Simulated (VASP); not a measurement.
# AcSe (Fm-3m) in VASP: settings compared

Aim: see how the results for AcSe move with the level of theory and the settings. Levels: PBEsol, LDA. Tasks: single point.

All numbers are computed with VASP 6.6.1; they aren't measurements. Logs are shortened: lines on timing, memory, paths and dates and some standing lists are left out, and cuts for length are marked.

## Step 1: The cell of the first run

It takes space group Fm-3m (No. 225, cubic). Conventional cell: a = 6.314 Å, b = 6.314 Å, c = 6.314 Å, α = 90.00°, β = 90.00°, γ = 90.00°. Within 4.2 Å of Ac (site symmetry m-3m) lie 6 Se at 3.16 Å. Se (site symmetry m-3m) has 6 Ac at 3.16 Å within 4.2 Å.

## Step 2: Single point, PBEsol

The input, INCAR:

```
  ALGO = Normal
  EDIFF = 1E-6
  ENCUT = 500
  GGA = PS
  GGA_COMPAT = False
  ISIF = 2
  ISMEAR = 0
  LASPH = True
  LCHARG = True
  LELF = True
  LMAXMIX = 6
  LREAL = False
  LVHAR = True
  LWAVE = False
  NBANDS = 16
  NELM = 200
  PREC = Accurate
  SIGMA = 0.05
```

The input, KPOINTS:

```
k-points
0
Gamma
  10 10 10
```

The input, POSCAR:

```
AcSe
1.0
    0.0000000000      3.1571268150      3.1571268150
    3.1571268150      0.0000000000      3.1571268150
    3.1571268150      3.1571268150      0.0000000000
Ac Se
1 1
Direct
    0.5000000000      0.5000000000      0.5000000000
    0.0000000000      0.0000000000      0.0000000000
```

Potentials or basis: VASP PAW PBE potentials, release 64 (Ac, Se).

Command:

```console
$ cat potpaw_PBE.64/Ac/POTCAR potpaw_PBE.64/Se/POTCAR > POTCAR
$ mpirun -np 1 vasp_std > vasp.out
```

OUTCAR:

```text
EDIFF = 1E-6
   ENCUT = 500
   GGA = PS
   ISIF = 2
   ISMEAR = 0
   LASPH = True
   LREAL = False
   NELM = 200
   PREC = Accurate

 ion  position               nearest neighbor table
   1  0.500  0.500  0.500-   2 3.16   2 3.16   2 3.16   2 3.16   2 3.16   2 3.16
   2  0.000  0.000  0.000-   1 3.16   1 3.16   1 3.16   1 3.16   1 3.16   1 3.16

  LATTYP: Found a face centered cubic cell.
 ALAT       =     6.3142536300

  Lattice vectors:

 A1 = (   0.0000000000,   3.1571268150,   3.1571268150)
 A2 = (   3.1571268150,   0.0000000000,   3.1571268150)
 A3 = (   3.1571268150,   3.1571268150,   0.0000000000)

Analysis of symmetry for initial positions (statically):
=====================================================================
 Subroutine PRICEL returns:
 Original cell was already a primitive cell.

 Routine SETGRP: Setting up the symmetry group for a
 face centered cubic supercell.

 Subroutine GETGRP returns: Found 48 space group operations
 (whereof 48 operations were pure point group operations)
 out of a pool of 48 trial point group operations.

The static configuration has the point symmetry O_h .

Analysis of symmetry for dynamics (positions and initial velocities):
=====================================================================
 Subroutine PRICEL returns:
 Original cell was already a primitive cell.

 Routine SETGRP: Setting up the symmetry group for a
 face centered cubic supercell.

 Subroutine GETGRP returns: Found 48 space group operations
 (whereof 48 operations were pure point group operations)
 out of a pool of 48 trial point group operations.

The dynamic configuration has the point symmetry O_h .

 Subroutine INISYM returns: Found 48 space group operations
 (whereof 48 operations are pure point group operations),
 and found     1 'primitive' translations

----------------------------------------------------------------------------------------

                                     Primitive cell

  volume of cell :      62.9370

  direct lattice vectors                    reciprocal lattice vectors
     0.000000000  3.157126815  3.157126815    -0.158371845  0.158371845  0.158371845
     3.157126815  0.000000000  3.157126815     0.158371845 -0.158371845  0.158371845
     3.157126815  3.157126815  0.000000000     0.158371845  0.158371845 -0.158371845

  length of vectors
     4.464851560  4.464851560  4.464851560     0.274308083  0.274308083  0.274308083

  position of ions in fractional coordinates (direct lattice)
     0.500000000  0.500000000  0.500000000
     0.000000000  0.000000000  0.000000000

[... 78 lines left out ...]
   EDIFFG = 0.1E-04   stopping-criterion for IOM
   NSW    =      0    number of steps for IOM
   IBRION =     -1    ionic relax: 0-MD 1-quasi-New 2-CG
   NFREE  =      0    steps in history (QN), initial steepest desc. (CG)
   ISIF   =      2    stress and relaxation
   ISYM   =      2    0-nonsym 1-usesym 2-fastsym
   POTIM  = 0.5000    time-step for ionic-motion
   TEBEG  =    0.0;   TEEND  =   0.0 temperature during run
   PSTRESS=    0.0 pullay stress
   NELECT =      17.0000    total number of electrons
   NUPDOWN=      -1.0000    fix difference up-down
   EMIN   =  10.00;   EMAX   =-10.00  energy-range for DOS
   EFERMI =   0.00;   METHOD = LEGACY
   ISMEAR =     0;   SIGMA  =   0.05  broadening in eV -4-tet -1-fermi 0-gaus
   EFERMI_NEDOS =   21; number of points for ismear=-14 and -15
   IALGO  =     38    algorithm
   IMIX   =      4    mixing-type and parameters
     AMIX     =   0.40;   BMIX     =  1.00
     AMIX_MAG =   1.60;   BMIX_MAG =  1.00
  volume/ion in A,a.u.               =      31.47       212.36
  Fermi-wavevector in a.u.,A,eV,Ry     =   1.058252  1.999806 15.237129  1.119897
  Thomas-Fermi vector in A             =   2.193555
   LORBIT       =      0    0 simple, 1 ext, 2 COOP (PROOUT), +10 PAW based schemes
   GGA     = PS    functional components
   LHFCALC =     F    Hartree Fock is set to
   AEXX    =    0.0000 exact exchange contribution
   IVDW    =     0    specifies the selected vdW correction
   LEPSILON=     F    determine dielectric tensor
   LRPA    =     F    only Hartree local field effects (RPA)
 non-spin polarized calculation
 Gauss-broadening in eV      SIGMA  =   0.05
  energy-cutoff  :      500.00
  volume of cell :       62.94
 maximum number of plane-waves:      1639
 NGX is ok and might be reduce to    36
   NGX = 17   NGY = 17   NGZ = 17

 number of electron      16.9999999 magnetization

 Free energy of the ion-electron system (eV)
  ---------------------------------------------------
  ext. energy  EPLUGINS =         0.00000000
  ---------------------------------------------------
  free energy    TOTEN  =       -12.14248131 eV

  energy without entropy =      -12.14173214  energy(sigma->0) =      -12.14210673

 E-fermi :   6.8241     XC(G=0):  -9.8831

 val. band max:        6.7656059174   @ k =  -0.4000   0.3000   0.0000
 cond. band min:       6.8447591556   @ k =   0.1000   0.0000   0.0000
 fundamental gap:      0.0791532382
 Fermi energy:         6.8240916832

 k-point     1 :       0.0000    0.0000    0.0000
  band No.  band energies     occupation
      1     -29.1588      2.00000
      2      -8.7722      2.00000
      3      -8.7722      2.00000
      4      -8.7722      2.00000
      5      -7.4326      2.00000
      6       3.5907      2.00000
[... 433 lines left out ...]
      3      -8.9730      2.00000
      4      -8.9458      2.00000
      5      -6.8100      2.00000
      6       2.2845      2.00000
[... 8 lines left out ...]
     15      11.0324      0.00000
     16      11.5186      0.00000

 [... further k-points ...]

------------------------ aborting loop because EDIFF is reached ----------------------------------------

  FORCE on cell =-STRESS in cart. coord.  units (eV):
  Direction    XX          YY          ZZ          XY          YZ          ZX
  --------------------------------------------------------------------------------------
  -------------------------------------------------------------------------------------
  Total       -1.0269285     -1.0269285     -1.0269285      0.0000000      0.0000000      0.0000000
  in kB      -26.1423542    -26.1423542    -26.1423542      0.0000000      0.0000000      0.0000000
  external PRESSURE =     -26.1423542 kB  Pullay stress =       0.0000000 kB

 VOLUME and BASIS-vectors are now :
 -----------------------------------------------------------------------------
  energy-cutoff  :      500.00
  volume of cell :       62.94
      direct lattice vectors                 reciprocal lattice vectors
     0.000000000  3.157126815  3.157126815    -0.158371845  0.158371845  0.158371845
     3.157126815  0.000000000  3.157126815     0.158371845 -0.158371845  0.158371845
     3.157126815  3.157126815  0.000000000     0.158371845  0.158371845 -0.158371845

 POSITION                                       TOTAL-FORCE (eV/Angst)
 -----------------------------------------------------------------------------------
      3.15713      3.15713      3.15713        -0.000000     -0.000000     -0.000000
      0.00000      0.00000      0.00000         0.000000      0.000000      0.000000
 -----------------------------------------------------------------------------------
    total drift:                                0.000000      0.000000      0.000000

  FREE ENERGIE OF THE ION-ELECTRON SYSTEM (eV)
  ---------------------------------------------------
  free  energy   TOTEN  =       -12.1424813144 eV

  energy  without entropy=      -12.1417321384  energy(sigma->0) =      -12.14210673
```

OSZICAR:

```text
N       E                     dE             d eps       ncg     rms          rms(c)
DAV:   1     0.123228757063E+03    0.12323E+03   -0.63306E+03  1504   0.888E+02
DAV:   2     0.184911764202E+01   -0.12138E+03   -0.11506E+03  1576   0.228E+02
DAV:   3    -0.117445519242E+02   -0.13594E+02   -0.13368E+02  2672   0.756E+01
DAV:   4    -0.122891257058E+02   -0.54457E+00   -0.54357E+00  2320   0.135E+01
DAV:   5    -0.123029978244E+02   -0.13872E-01   -0.13856E-01  2336   0.181E+00    0.127E+01
DAV:   6    -0.121591211959E+02    0.14388E+00   -0.26132E-01  2024   0.255E+00    0.820E+00
DAV:   7    -0.121479813877E+02    0.11140E-01   -0.19980E-01  2544   0.236E+00    0.114E+00
DAV:   8    -0.121424056040E+02    0.55758E-02   -0.41546E-02  2040   0.103E+00    0.117E-01
DAV:   9    -0.121424628658E+02   -0.57262E-04   -0.29718E-03  2112   0.404E-01    0.795E-02
DAV:  10    -0.121424838650E+02   -0.20999E-04   -0.18618E-04  2072   0.825E-02    0.332E-02
DAV:  11    -0.121424821868E+02    0.16782E-05   -0.50318E-05  2192   0.400E-02    0.154E-02
DAV:  12    -0.121424813144E+02    0.87242E-06   -0.40344E-06  2112   0.153E-02
   1 F= -.12142481E+02 E0= -.12142107E+02  d E =-.749176E-03
```

stdout:

```text
POSCAR found type information on POSCAR AcSe
 POSCAR found :  2 types and       2 ions
 scaLAPACK will be used
 -----------------------------------------------------------------------------
|                                                                             |
|                                                                             |
|     You enforced a specific xc type in the INCAR file but a different       |
|     I HOPE YOU KNOW WHAT YOU ARE DOING!                                     |
|                                                                             |
 -----------------------------------------------------------------------------

 LDA part: xc-table for (Slater+PW92), standard interpolation
 POSCAR, INCAR and KPOINTS ok, starting setup
 FFT: planning ... GRIDC
 FFT: planning ... GRID_SOFT
 FFT: planning ... GRID
 WAVECAR not read
 entering main loop
```

It took 51 s on 1 thread of Intel Xeon 8259CL, shared host; peak memory 0.25 GiB.

What came out:

```
Free energy            : -12.1425 eV
Pressure               : -2.6 GPa
Band gap on the k mesh : zero (an odd number of electrons rules out a gap without spin polarisation)
```

Levels at points of the mesh, in eV from the Fermi level:
```tsv
k point	band 6	band 7	band 8	band 9	band 10	band 11	band 12	band 13
(0.00, 0.00, 0.00)	-3.23	-3.23	-3.23	-0.33	0.14	0.14	0.14	1.22
(0.50, 0.00, 0.00)	-5.84	-4.54	-4.54	1.52	2.50	3.03	3.03	3.18
(0.50, 0.50, 0.00)	-3.63	-3.29	-3.29	-1.80	2.29	2.58	3.55	3.99
```

Caveat: the PAW data sets were made with another functional, which shifts forces and pressure a little; spin-orbit coupling is left out, which moves the levels of the heavy elements; an odd number of electrons without spin polarisation forces a metal; a magnetic or distorted state may lie lower.

## Step 3: Single point, LDA

The input, INCAR:

```
SYSTEM = AcSe
ALGO = Normal
EDIFF = 1E-6
ENCUT = 500
GGA = CA
GGA_COMPAT = .False.
ISIF = 2
ISMEAR = 0
LASPH = .True.
LCHARG = .False.
LMAXMIX = 6
LREAL = .False.
LWAVE = .False.
NBANDS = 16
NELM = 200
PREC = Accurate
SIGMA = 0.05
```

The input, KPOINTS:

```
k-points
0
Gamma
  10 10 10
  0 0 0
```

POSCAR is that of step 2.

Potentials or basis: VASP PAW LDA potentials, release 64 (Ac, Se).

Command:

```console
$ cat potpaw_LDA.64/Ac/POTCAR potpaw_LDA.64/Se/POTCAR > POTCAR
$ mpirun -np 1 vasp_std > vasp.out
```

OUTCAR:

```text
SYSTEM = AcSe
   EDIFF = 1E-6
   ENCUT = 500
   GGA = CA
   ISIF = 2
   ISMEAR = 0
   LASPH = .True.
   LREAL = .False.
   NELM = 200
   PREC = Accurate

 ion  position               nearest neighbor table
   1  0.500  0.500  0.500-   2 3.16   2 3.16   2 3.16   2 3.16   2 3.16   2 3.16
   2  0.000  0.000  0.000-   1 3.16   1 3.16   1 3.16   1 3.16   1 3.16   1 3.16

  LATTYP: Found a face centered cubic cell.
 ALAT       =     6.3142536300

  Lattice vectors:

[... 645 lines left out ...]

  FORCE on cell =-STRESS in cart. coord.  units (eV):
  Direction    XX          YY          ZZ          XY          YZ          ZX
  --------------------------------------------------------------------------------------
  -------------------------------------------------------------------------------------
  Total       -1.5473614     -1.5473614     -1.5473614     -0.0000000     -0.0000000      0.0000000
  in kB      -39.3909335    -39.3909335    -39.3909335     -0.0000000     -0.0000000      0.0000000
  external PRESSURE =     -39.3909335 kB  Pullay stress =       0.0000000 kB

 VOLUME and BASIS-vectors are now :
 -----------------------------------------------------------------------------
  energy-cutoff  :      500.00
  volume of cell :       62.94
      direct lattice vectors                 reciprocal lattice vectors
     0.000000000  3.157126815  3.157126815    -0.158371845  0.158371845  0.158371845
     3.157126815  0.000000000  3.157126815     0.158371845 -0.158371845  0.158371845
     3.157126815  3.157126815  0.000000000     0.158371845  0.158371845 -0.158371845

 POSITION                                       TOTAL-FORCE (eV/Angst)
 -----------------------------------------------------------------------------------
      3.15713      3.15713      3.15713         0.000000     -0.000000     -0.000000
      0.00000      0.00000      0.00000        -0.000000      0.000000      0.000000
 -----------------------------------------------------------------------------------
    total drift:                                0.000000      0.000000      0.000000

  FREE ENERGIE OF THE ION-ELECTRON SYSTEM (eV)
  ---------------------------------------------------
  free  energy   TOTEN  =       -12.6637144251 eV

  energy  without entropy=      -12.6629388303  energy(sigma->0) =      -12.66332663
```

Wall time 45 s (1 thread of Intel Xeon 8259CL, shared host); peak memory 0.22 GiB.

Results:

- Free energy: -12.6637 eV
- Pressure: -3.9 GPa
- Band gap on the k mesh: zero (an odd number of electrons rules out a gap without spin polarisation)

Levels at points of the mesh, in eV from the Fermi level:
```
           k point  band 5  band 6  band 7  band 8  band 9  band 10  band 11  band 12  band 13  band 14
(0.00, 0.00, 0.00)  -14.25   -3.22   -3.22   -3.22   -0.32     0.13     0.13     0.13     1.21     1.21
(0.50, 0.00, 0.00)  -12.74   -5.81   -4.53   -4.53    1.54     2.49     2.99     2.99     3.09     3.09
(0.50, 0.50, 0.00)  -14.06   -3.60   -3.27   -3.27   -1.79     2.27     2.56     3.46     3.84     4.01
```

Caveat: the cell stands under tension; spin-orbit coupling is left out, which moves the levels of the heavy elements; an odd number of electrons without spin polarisation forces a metal; a magnetic or distorted state may lie lower.

The gap in the log of VASP goes by the Fermi energy; the results here count the filled bands.